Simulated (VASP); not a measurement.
Runs of VASP 6.6.1 on Be. The structure is that of space group Fd-3m (No. 227), or close to it. The cells are those of the table. This isn't the form of Be at room conditions, which is hcp.

```csv
cell,k mesh,gap on the mesh (eV),pressure (GPa)
"a = 3.412 Å, angles 60.0°, 2 atoms",17 × 17 × 17,none,0.2
"a = 3.429 Å, angles 60.0°, 2 atoms",17 × 17 × 17,none,(a)
"a = 3.395 Å, angles 60.0°, 2 atoms",17 × 17 × 17,none,0.9
"a = 3.412 Å, angles 60.0°, 2 atoms",18 × 18 × 18,none,0.1
```

Alike in all rows: task single point; level LDA; potentials or basis VASP PAW LDA potentials, release 64 (Be); no spin polarisation; cutoff (eV) 600; smearing gaussian 0.05 eV.

Q: Estimate the missing entries.

A: (a) -0.5.

A gap of «none» marks levels without a gap at the run's occupations.

Timing: 4 timed runs behind this (LDA single point; inputs of 2 atoms) took 19 to 22 s of wall time each, on one MPI rank of Intel Xeon 8481C. Launch command: `mpirun -np 1 vasp_std > vasp.out`. The hosts were shared, so the times are rough.
